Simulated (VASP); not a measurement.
# CdC2 (I4/mmm) in VASP: notebook

CdC2 is run at these levels: PBE; tasks: single point, relaxation of cell and atoms.

Everything below comes from runs of VASP 6.6.1. Logs are shortened: lines on timing, memory, paths and dates and some standing lists are left out, and cuts for length are marked.

## Step 1: The cell of the first run

The structure is tetragonal, space group I4/mmm (No. 139). Conventional cell: a = 3.502 Å, b = 3.502 Å, c = 5.566 Å, α = 90.00°, β = 90.00°, γ = 90.00°. Within 2.9 Å of Cd (site symmetry 4/mmm) lie 10 C at 2.16 to 2.55 Å. C (site symmetry 4mm) has 1 C at 1.25 Å within 1.7 Å.

## Step 2: Single point, PBE

Contents of INCAR:

```
PREC = Accurate
ENCUT = 520
EDIFF = 1E-6
ISMEAR = 0
SIGMA = 0.01
LREAL = F
LASPH = T
NELM = 60
ALGO = Normal
ISIF = 2
LWAVE = F
LCHARG = F
GGA = PE
NBANDS = 17
```

Contents of KPOINTS:

```
regular mesh
0
Gamma
  8 8 8
```

Contents of POSCAR:

```
CdC2
1.0
   -1.7509232833      1.7509232833      2.7830522484
    1.7509232833     -1.7509232833      2.7830522484
    1.7509232833      1.7509232833     -2.7830522484
Cd C
1 2
Direct
    0.0000000000      0.0000000000      0.0000000000
    0.6119250992      0.6119250992      0.0000000000
    0.3880749008      0.3880749008      0.0000000000
```

Potentials or basis: VASP PAW PBE potentials, release 64 (Cd, C).

Command:

```
> cat potpaw_PBE.64/Cd/POTCAR potpaw_PBE.64/C/POTCAR > POTCAR
> mpirun -np 1 vasp_std > vasp.out
```

OUTCAR:

```text
PREC = Accurate
   ENCUT = 520
   EDIFF = 1E-6
   ISMEAR = 0
   LREAL = F
   LASPH = T
   NELM = 60
   ISIF = 2
   GGA = PE

 ion  position               nearest neighbor table
   1  0.000  0.000  0.000-   2 2.16   3 2.16   2 2.55   3 2.55   2 2.55   2 2.55   2 2.55   3 2.55
                             3 2.55   3 2.55
   2  0.612  0.612  0.000-   3 1.25   1 2.16   1 2.55   1 2.55   1 2.55   1 2.55
   3  0.388  0.388  0.000-   2 1.25   1 2.16   1 2.55   1 2.55   1 2.55   1 2.55

  LATTYP: Found a body centered tetragonal cell.
 ALAT       =     3.5018465666
 C/A-ratio  =     1.5894769776

  Lattice vectors:

 A1 = (  -1.7509232833,   1.7509232833,   2.7830522484)
 A2 = (   1.7509232833,  -1.7509232833,   2.7830522484)
 A3 = (   1.7509232833,   1.7509232833,  -2.7830522484)

Analysis of symmetry for initial positions (statically):
=====================================================================
 Subroutine PRICEL returns:
 Original cell was already a primitive cell.

 Routine SETGRP: Setting up the symmetry group for a
 body centered tetragonal supercell.

 Subroutine GETGRP returns: Found 16 space group operations
 (whereof 16 operations were pure point group operations)
 out of a pool of 16 trial point group operations.

The static configuration has the point symmetry D_4h.

Analysis of symmetry for dynamics (positions and initial velocities):
=====================================================================
 Subroutine PRICEL returns:
 Original cell was already a primitive cell.

 Routine SETGRP: Setting up the symmetry group for a
 body centered tetragonal supercell.

 Subroutine GETGRP returns: Found 16 space group operations
 (whereof 16 operations were pure point group operations)
 out of a pool of 16 trial point group operations.

The dynamic configuration has the point symmetry D_4h.

 Subroutine INISYM returns: Found 16 space group operations
 (whereof 16 operations are pure point group operations),
 and found     1 'primitive' translations

----------------------------------------------------------------------------------------

                                     Primitive cell

  volume of cell :      34.1284

  direct lattice vectors                    reciprocal lattice vectors
    -1.750923283  1.750923283  2.783052248     0.000000000  0.285563625  0.179658862
     1.750923283 -1.750923283  2.783052248     0.285563625  0.000000000  0.179658862
     1.750923283  1.750923283 -2.783052248     0.285563625  0.285563625  0.000000000

  length of vectors
     3.725163688  3.725163688  3.725163688     0.337377964  0.337377964  0.403847951

  position of ions in fractional coordinates (direct lattice)
     0.000000000  0.000000000  0.000000000
     0.611925099  0.611925099  0.000000000
     0.388074901  0.388074901  0.000000000

  ion indices of the primitive-cell ions
   primitive index   ion index
                 1           1
                 2           2
                 3           3

----------------------------------------------------------------------------------------

 KPOINTS: regular mesh

Automatic generation of k-mesh.
 Grid dimensions read from file:
 generate k-points for:    8    8    8

 Generating k-lattice:

  Cartesian coordinates                     Fractional coordinates (reciprocal lattice)
     0.000000000  0.035695453  0.022457358     0.125000000  0.000000000 -0.000000000
     0.035695453  0.000000000  0.022457358     0.000000000  0.125000000 -0.000000000
     0.035695453  0.035695453  0.000000000     0.000000000  0.000000000  0.125000000

  Length of vectors
     0.042172246  0.042172246  0.050480994

  Shift w.r.t. Gamma in fractional coordinates (k-lattice)
     0.000000000  0.000000000  0.000000000

 Subroutine IBZKPT returns following result:
 ===========================================

 Found     59 irreducible k-points:

 Following reciprocal coordinates:
            Coordinates               Weight
  0.000000  0.000000  0.000000      1.000000
  0.125000  0.000000 -0.000000      8.000000
  0.250000  0.000000 -0.000000      8.000000
  0.375000  0.000000  0.000000      8.000000
  0.500000  0.000000 -0.000000      4.000000
  0.125000  0.125000 -0.000000      8.000000
[... 16 lines left out ...]
  0.250000  0.125000  0.125000     16.000000
  0.375000  0.125000  0.125000      8.000000
 [... further k-points ...]
   k-points           NKPTS =     59   k-points in BZ     NKDIM =     59   number of bands    NBANDS=     17
   number of dos      NEDOS =    301   number of ions     NIONS =      3
   total plane-waves  NPLWV =  21952
   dimension x,y,z NGX =    28 NGY =   28 NGZ =   28
   dimension x,y,z NGXF=    56 NGYF=   56 NGZF=   56
   ions per type =               1   2
   NGX,Y,Z   is equivalent  to a cutoff of  12.50, 12.50, 12.50 a.u.
   NGXF,Y,Z  is equivalent  to a cutoff of  24.99, 24.99, 24.99 a.u.
 SYSTEM =  unknown system
   PREC   = accura    normal or accurate (medium, high low for compatibility)
   ISTART =      0    job   : 0-new  1-cont  2-samecut
   ICHARG =      2    charge: 1-file 2-atom 10-const
   ISPIN  =      1    spin polarized calculation?
   LNONCOLLINEAR =      F non collinear calculations
   LSORBIT =      F    spin-orbit coupling
   LASPH  =      T    aspherical Exc in radial PAW
   ENCUT  =  520.0 eV  38.22 Ry    6.18 a.u.   6.93  6.93  6.93*2*pi/ulx,y,z
   NELM   =     60;   NELMIN=  2; NELMDL= -5     # of ELM steps
   EDIFF  = 0.1E-05   stopping-criterion for ELM
   LREAL  =      F    real-space projection
   EDIFFG = 0.1E-04   stopping-criterion for IOM
   NSW    =      0    number of steps for IOM
   IBRION =     -1    ionic relax: 0-MD 1-quasi-New 2-CG
   NFREE  =      0    steps in history (QN), initial steepest desc. (CG)
   ISIF   =      2    stress and relaxation
   ISYM   =      2    0-nonsym 1-usesym 2-fastsym
   POTIM  = 0.5000    time-step for ionic-motion
   TEBEG  =    0.0;   TEEND  =   0.0 temperature during run
   PSTRESS=    0.0 pullay stress
   NELECT =      20.0000    total number of electrons
   NUPDOWN=      -1.0000    fix difference up-down
   EMIN   =  10.00;   EMAX   =-10.00  energy-range for DOS
   EFERMI =   0.00;   METHOD = LEGACY
   ISMEAR =     0;   SIGMA  =   0.01  broadening in eV -4-tet -1-fermi 0-gaus
   EFERMI_NEDOS =   21; number of points for ismear=-14 and -15
   IALGO  =     38    algorithm
   IMIX   =      4    mixing-type and parameters
     AMIX     =   0.40;   BMIX     =  1.00
     AMIX_MAG =   1.60;   BMIX_MAG =  1.00
  volume/ion in A,a.u.               =      11.38        76.77
  Fermi-wavevector in a.u.,A,eV,Ry     =   1.369976  2.588879 25.535881  1.876834
  Thomas-Fermi vector in A             =   2.495803
   LORBIT       =      0    0 simple, 1 ext, 2 COOP (PROOUT), +10 PAW based schemes
   GGA     = PE    functional components
   LHFCALC =     F    Hartree Fock is set to
   AEXX    =    0.0000 exact exchange contribution
   IVDW    =     0    specifies the selected vdW correction
   LEPSILON=     F    determine dielectric tensor
   LRPA    =     F    only Hartree local field effects (RPA)
 non-spin polarized calculation
 Gauss-broadening in eV      SIGMA  =   0.01
  energy-cutoff  :      520.00
  volume of cell :       34.13
 maximum number of plane-waves:       938
   NGX = 13   NGY = 13   NGZ = 13

 number of electron      20.0000006 magnetization

 Free energy of the ion-electron system (eV)
  ---------------------------------------------------
  ext. energy  EPLUGINS =         0.00000000
  ---------------------------------------------------
  free energy    TOTEN  =       -15.01903550 eV

  energy without entropy =      -15.01903550  energy(sigma->0) =      -15.01903550

 E-fermi :   4.2575     XC(G=0): -11.6210

 val. band max:        4.2013471072   @ k =  -0.3750   0.3750   0.3750
 cond. band min:       6.0791642454   @ k =   0.5000   0.5000  -0.0000
 fundamental gap:      1.8778171382
 Fermi energy:         4.2575213418

 k-point     1 :       0.0000    0.0000    0.0000
  band No.  band energies     occupation
      1     -11.7379      2.00000
      2      -5.0462      2.00000
      3      -4.1680      2.00000
      4      -4.1418      2.00000
      5      -4.1418      2.00000
      6      -3.8972      2.00000
[... 9 lines left out ...]
     16      15.8695      0.00000
     17      16.7101      0.00000

 k-point     2 :       0.1250    0.0000   -0.0000
  band No.  band energies     occupation
      1     -11.6084      2.00000
      2      -5.0875      2.00000
      3      -4.2037      2.00000
      4      -4.1288      2.00000
      5      -4.1243      2.00000
      6      -3.9781      2.00000
[... 9 lines left out ...]
     16      15.6224      0.00000
     17      15.8281      0.00000

 k-point     3 :       0.2500    0.0000   -0.0000
  band No.  band energies     occupation
      1     -11.2669      2.00000
      2      -5.2598      2.00000
      3      -4.3612      2.00000
      4      -4.3064      2.00000
      5      -4.0151      2.00000
      6      -3.9231      2.00000
[... 9 lines left out ...]
     16      15.6880      0.00000
     17      17.0426      0.00000

 k-point     4 :       0.3750    0.0000    0.0000
  band No.  band energies     occupation
      1     -10.8697      2.00000
      2      -5.5419      2.00000
      3      -4.6100      2.00000
      4      -4.5305      2.00000
      5      -3.8459      2.00000
      6      -3.7960      2.00000
[... 9 lines left out ...]
     16      16.5253      0.00000
     17      18.7989      0.00000
[... 343 lines left out ...]
      1     -11.0619      2.00000
      2      -5.1713      2.00000
      3      -4.5091      2.00000
      4      -4.3307      2.00000
      5      -3.9338      2.00000
      6      -3.8113      2.00000
[... 9 lines left out ...]
     16      17.1178      0.00000
     17      18.3418      0.00000

 k-point    23 :       0.2500    0.1250    0.1250
  band No.  band energies     occupation
      1     -10.8148      2.00000
      2      -5.3659      2.00000
      3      -4.4999      2.00000
      4      -4.3502      2.00000
      5      -3.8204      2.00000
      6      -3.6933      2.00000
[... 9 lines left out ...]
     16      18.2413      0.00000
     17      19.3220      0.00000

 k-point    24 :       0.3750    0.1250    0.1250
  band No.  band energies     occupation
      1     -10.7072      2.00000
      2      -5.4509      2.00000
      3      -4.4403      2.00000
      4      -4.3595      2.00000
      5      -3.7389      2.00000
      6      -3.7130      2.00000
[... 9 lines left out ...]
     16      18.6331      0.00000
     17      19.1904      0.00000

 [... further k-points ...]

------------------------ aborting loop because EDIFF is reached ----------------------------------------

  FORCE on cell =-STRESS in cart. coord.  units (eV):
  Direction    XX          YY          ZZ          XY          YZ          ZX
  --------------------------------------------------------------------------------------
  -------------------------------------------------------------------------------------
  Total        6.7885749      6.7885749      7.0981832      0.0000000      0.0000000      0.0000000
  in kB      318.6937960    318.6937960    333.2285485      0.0000000      0.0000000      0.0000000
  external PRESSURE =     323.5387135 kB  Pullay stress =       0.0000000 kB

 VOLUME and BASIS-vectors are now :
 -----------------------------------------------------------------------------
  energy-cutoff  :      520.00
  volume of cell :       34.13
      direct lattice vectors                 reciprocal lattice vectors
    -1.750923283  1.750923283  2.783052248     0.000000000  0.285563625  0.179658862
     1.750923283 -1.750923283  2.783052248     0.285563625  0.000000000  0.179658862
     1.750923283  1.750923283 -2.783052248     0.285563625  0.285563625  0.000000000

 POSITION                                       TOTAL-FORCE (eV/Angst)
 -----------------------------------------------------------------------------------
      0.00000      0.00000      0.00000        -0.000000     -0.000000      0.000000
      0.00000      0.00000      3.40604         0.000000      0.000000      0.059912
      0.00000      0.00000      2.16007        -0.000000     -0.000000     -0.059912
 -----------------------------------------------------------------------------------
    total drift:                               -0.000000      0.000000      0.000000

  FREE ENERGIE OF THE ION-ELECTRON SYSTEM (eV)
  ---------------------------------------------------
  free  energy   TOTEN  =       -15.0190354977 eV

  energy  without entropy=      -15.0190354977  energy(sigma->0) =      -15.01903550
```

It took 16 s on 1 thread of Intel Xeon 6975P-C (Granite Rapids), shared host; peak memory 0.17 GiB.

What came out:

| Quantity | Value |
| --- | --- |
| Free energy | -15.0190 eV |
| Pressure | 32.4 GPa |
| Largest force | 0.060 eV/Å |
| Band gap on the k mesh | 1.88 eV (least direct gap 2.79 eV) |

Forces on the atoms (eV/Å):
```
Cd   0.000  0.000  0.000
C    0.000  0.000  0.060
C    0.000  0.000 -0.060
```

Stress tensor (GPa, compression positive):
```
31.87  0.00  0.00
 0.00 31.87  0.00
 0.00  0.00 33.32
```

Caveat: the cell stands under pressure. A k mesh can miss the band edges.

## Step 3: Relaxation of cell and atoms, PBE, target pressure 31 GPa, at which the enthalpy is minimised

This run uses another cell than the first one, of 17.82 Å³/atom.

Contents of INCAR:

```
PREC     = Accurate       # precision mode
ENCUT    = 600            # plane-wave cutoff, eV
EDIFF    = 1E-7           # SCF threshold, eV
ISMEAR   = 0              # smearing method
SIGMA    = 0.01           # smearing width, eV
LREAL    = False          # projectors in reciprocal space
LASPH    = True           # aspherical terms in the spheres
NELM     = 100            # most SCF steps
ALGO     = Normal         # electronic algorithm
ISIF     = 3              # what is computed and relaxed
LWAVE    = False          # write WAVECAR
LCHARG   = False          # write CHGCAR
GGA      = PE             # functional
IBRION   = 2              # ionic algorithm
NSW      = 80             # ionic steps
EDIFFG   = -0.001         # ionic threshold
PSTRESS  = 310.0
```

Contents of KPOINTS:

```
Automatic mesh
0
Gamma
  8 8 8
```

Contents of POSCAR:

```
CdC2
1.0
   -2.2175080209      2.2175080209      2.7173320859
    2.2175080209     -2.2175080209      2.7173320859
    2.2175080209      2.2175080209     -2.7173320859
Cd C
1 2
Direct
    0.0000000000      0.0000000000      0.0000000000
    0.6142504247      0.6142504247      0.0000000000
    0.3857495753      0.3857495753      0.0000000000
```

Potentials or basis: VASP PAW PBE potentials, release 64 (Cd, C).

Command:

```
> cat potpaw_PBE.64/Cd/POTCAR potpaw_PBE.64/C/POTCAR > POTCAR
> mpirun -np 1 vasp_std > vasp.out
```

Run time: 8.1 min. Hardware: 1 thread of Intel Xeon 6975P-C (Granite Rapids), shared host; peak memory 0.24 GiB.

The run converged. Its results:

* Free energy: -15.0704 eV
* Relaxed volume: 11.43 Å³/atom
* Relaxed cell: a = 3.732 Å, b = 3.732 Å, c = 3.732 Å, α = 123.97°, β = 123.97°, γ = 83.25°
* Space group after relaxing (to 0.1 Å): I4/mmm (No. 139)
* Energy change on relaxing (the run minimises the enthalpy): +350.7 meV/atom
* Ionic steps: 38
* Pressure after relaxing: 31.0 GPa
* Band gap on the k mesh: 1.89 eV (least direct gap 2.78 eV)

Step by step:
| step | energy change (eV) | largest force (eV/Å) | pressure (GPa) | volume (Å³) |
| --- | --- | --- | --- | --- |
| 1 | 0.0000 | 0.0070 | 0.46 | 53.45 |
| 2 | 6.2424 | 20.6129 | 143.48 | 31.24 |
| 3 | 0.7224 | 5.9425 | 28.26 | 43.71 |
| 4 | 1.9207 | 9.8520 | 38.01 | 36.12 |
| 5 | 1.0153 | 4.3708 | 30.08 | 39.30 |
| 6 | 1.1047 | 3.2385 | 34.32 | 35.70 |
| 7 | 1.4441 | 2.6416 | 42.46 | 33.18 |
| 8 | 1.0487 | 2.9017 | 37.18 | 34.77 |
| 9 | 1.1217 | 1.1433 | 38.31 | 34.29 |
| 10 | 0.8325 | 1.2147 | 24.68 | 35.63 |
| 11 | 0.9127 | 0.4495 | 29.10 | 35.16 |
| 12 | 0.9062 | 0.0976 | 29.03 | 35.15 |
| 13 | 0.9059 | 0.6429 | 29.05 | 35.13 |
| 14 | 0.9147 | 0.3722 | 28.55 | 35.06 |
| 15 | 0.9407 | 0.1986 | 27.58 | 34.90 |
| 16 | 0.9784 | 0.0262 | 28.77 | 34.69 |
| 17 | 1.0308 | 0.2085 | 30.38 | 34.41 |
| 18 | 1.0376 | 0.2379 | 30.59 | 34.37 |
| 19 | 1.0539 | 0.0256 | 30.68 | 34.29 |
| 20 | 1.0528 | 0.0082 | 30.68 | 34.29 |
| 21 | 1.0581 | 0.0173 | 30.92 | 34.27 |
| 22 | 1.0626 | 0.0395 | 31.13 | 34.24 |
| 23 | 1.0629 | 0.0075 | 31.11 | 34.24 |
| 24 | 1.0631 | 0.0311 | 31.13 | 34.24 |
| 25 | 1.0623 | 0.0237 | 31.12 | 34.24 |
| 26 | 1.0601 | 0.0035 | 31.18 | 34.25 |
| 27 | 1.0592 | 0.0059 | 31.21 | 34.26 |
| 28 | 1.0559 | 0.0136 | 31.09 | 34.28 |
| 29 | 1.0545 | 0.0220 | 31.04 | 34.28 |
| 30 | 1.0522 | 0.0070 | 31.01 | 34.30 |
| 31 | 1.0526 | 0.0016 | 31.02 | 34.29 |
| 32 | 1.0527 | 0.0004 | 31.01 | 34.29 |
| 33 | 1.0530 | 0.0029 | 31.02 | 34.29 |
| 34 | 1.0528 | 0.0007 | 31.02 | 34.29 |
| 35 | 1.0525 | 0.0021 | 31.00 | 34.29 |
| 36 | 1.0521 | 0.0049 | 30.98 | 34.30 |
| 37 | 1.0522 | 0.0038 | 30.99 | 34.30 |
| 38 | 1.0521 | 0.0007 | 30.99 | 34.30 |

Final structure:
```
Cd C
1.0
    -1.75301    1.75301    2.79007
     1.75301   -1.75301    2.79007
     1.75301    1.75301   -2.79007
Cd C
1 2
Direct
  0.00000 0.00000 0.00000
  0.61176 0.61176 0.00000
  0.38824 0.38824 0.00000
```

Levels at points of the mesh, in eV from the valence-band top:
```tsv
k point	band 6	band 7	band 8	band 9	band 10	band 11	band 12	band 13	band 14
(0.00, 0.00, 0.00)	-8.08	-4.91	-3.73	-2.62	-2.62	3.78	3.78	6.97	9.15
(0.50, 0.00, 0.00)	-7.92	-6.43	-4.09	-1.69	-1.64	3.19	3.78	6.14	6.83
(0.50, 0.50, 0.00)	-7.39	-6.46	-5.76	-3.95	-3.22	1.89	5.68	6.36	10.02
(0.50, 0.50, 0.50)	-7.82	-7.82	-4.27	-4.27	-1.20	2.40	6.41	6.41	7.45
```

Caveat: the cell is relaxed towards a set pressure, so the run minimises the enthalpy, not the energy; the volume moved by over 15 % at a fixed basis, so the end points are rough.
